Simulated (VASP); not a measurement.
Input of a VASP 6.6.1 run:

Contents of INCAR:

```
SYSTEM = Ti2C
PREC = Accurate
ENCUT = 520
EDIFF = 1E-6
ISMEAR = 0
SIGMA = 0.1
LREAL = .FALSE.
LASPH = .TRUE.
NELM = 80
ALGO = Normal
ISIF = 2
LWAVE = .FALSE.
LCHARG = .FALSE.
GGA = PS
NBANDS = 68
```

The input KPOINTS:

```
regular mesh
0
G
  8 8 8
  0 0 0
```

File POSCAR:

```
Ti2C
1.0
    0.0000000000      4.4028069748      4.4028069748
    4.4028069748      0.0000000000      4.4028069748
    4.2801389834      4.2801389834      0.1226679914
Ti C
8 4
Direct
    0.8509216885      0.3832546780      0.3825689555
    0.3832546780      0.3832546780      0.3825689555
    0.3806130490      0.3806130490      0.8581608529
    0.8667453220      0.3990783115      0.8674310445
    0.8667453220      0.8667453220      0.8674310445
    0.3990783115      0.8667453220      0.8674310445
    0.8693869510      0.8693869510      0.3918391471
    0.3832546780      0.8509216885      0.3825689555
    0.6250000000      0.6250000000      0.6250000000
    0.1250000000      0.6250000000      0.6250000000
    0.6250000000      0.6250000000      0.1250000000
    0.6250000000      0.1250000000      0.6250000000
```

Potentials or basis: VASP PAW PBE potentials, release 64 (Ti_sv, C).

The run is started by

```sh
$ cat potpaw_PBE.64/Ti_sv/POTCAR potpaw_PBE.64/C/POTCAR > POTCAR
$ mpirun -np 1 vasp_std > vasp.out
```

Problem. Predict the pressure.

Solution. -5.9 GPa.

Problem. What does it give for the largest force?

Solution. 0.024 eV/Å.

Stress tensor (GPa, compression positive):
```
-5.94  3.05 -3.05
 3.05 -5.94 -3.05
-3.05 -3.05 -5.94
```

Caveat: the cell differs from its parent crystal (biaxial strain in the a-b plane: +3.0 %, then relaxed in part); the cell stands under tension; the PAW data sets were made with another functional, which shifts forces and pressure a little.

Time and hardware: the PBEsol single point behind this (12 atoms in its input) took 15 min (wall time) on one MPI rank of AMD EPYC 9R45 (Zen 5). The host was shared with other jobs.
